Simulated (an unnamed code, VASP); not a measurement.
**One calculation of W, two programs**

INCAR

```
SYSTEM = W
PREC = Accurate
ENCUT = 500
EDIFF = 1E-6
ISMEAR = 0
SIGMA = 0.15
LREAL = .False.
LASPH = .True.
NELM = 120
ALGO = Normal
ISIF = 2
LWAVE = .False.
LCHARG = .False.
NBANDS = 21
GGA_COMPAT = .False.
```

Contents of KPOINTS:

```
Automatic mesh
0
Gamma
  16 16 12
  0 0 0
```

File POSCAR:

```
W
1.0
    0.0000000000     -1.9864787844     -1.9864787844
    0.0000000000      1.9864787844     -1.9864787844
    3.9729575688      0.0000000000      0.0000000000
W
2
Direct
    0.5508437345      0.4491562655      0.4965768575
   -0.0508437345      0.0508437345      0.0034231425
```

Input for the unnamed code:

```yaml
crystal:
  lattice:
    - [0.0, -1.9864787844, -1.9864787844]
    - [0.0, 1.9864787844, -1.9864787844]
    - [3.9729575688, 0.0, 0.0]
  atoms:
    - { symbol: W, position: [0.5508437345, 0.4491562655, 0.4965768575] }
    - { symbol: W, position: [-0.0508437345, 0.0508437345, 0.0034231425] }
basis:
  ecutwfc: 420
kpoints:
  mp_grid: { grid: [16, 16, 12] }
hamiltonian:
  xc: lda
  pseudopotentials: { kind: paw, paw: { folder: soft_1 } }
scf:
  occupations: { method: gaussian, width: 0.15 }
output:
  forces: true
  stress: true
  eigenvalues: true
```

Change from the starting cell: mode 4 frozen in at -0.202 Å and mode 6 at -0.014 Å (largest displacements).

Alike in both runs: task single point; functional LDA; k mesh 16 × 16 × 12; occupations gaussian, width 0.15 eV; no spin polarisation.

|  | VASP | unnamed code |
| --- | --- | --- |
| version | VASP 6.6.1 | unnamed code |
| potentials or method | VASP PAW LDA potentials, release 64 (W_sv), cutoff 500 eV | scalar-relativistic, plane waves, PAW |
| valence electrons in the cell | 28 | 28 |

VASP gave:

* gap on the k mesh at the Fermi level (eV): none
* pressure (GPa): 11.6
* traceless stress, the component that is largest in VASP (GPa): -8.93
* rms of the force components (eV/Å): 0.995

Problem. What did the unnamed code give for the same quantities?

Solution. gap on the k mesh at the Fermi level (eV): none; pressure (GPa): 9.7; traceless stress, the component that is largest in VASP (GPa): -8.97; rms of the force components (eV/Å): 0.956.

LDA's correlation is that of Perdew and Zunger in VASP and of Perdew and Wang (1992) in the unnamed code. Atom by atom the forces differ by 0.038 eV/Å (rms over components). A gap of «none» marks a metal or a gap that the smearing closes.

Neither program's run includes spin-orbit coupling.

Cost of the runs:

|  | unnamed code | VASP |
| --- | --- | --- |
| wall time | 13 s | not given |
| run on | 2 threads | 1 core |
| processor | Arm Neoverse V1 | Intel Xeon Platinum 8259CL (Skylake/Cascade Lake) |
| launch command | `dft run input.yaml --threads 2 --pin off --max-ram 4096MiB --backend cpu --events-out ev --progress --plain --runs-dir out` | `mpirun -np 1 vasp_std > vasp.out` |

Each run was timed once on a host shared with other jobs, which can slow it. A run may also have computed things that aren't shown. The unnamed code was a development build.
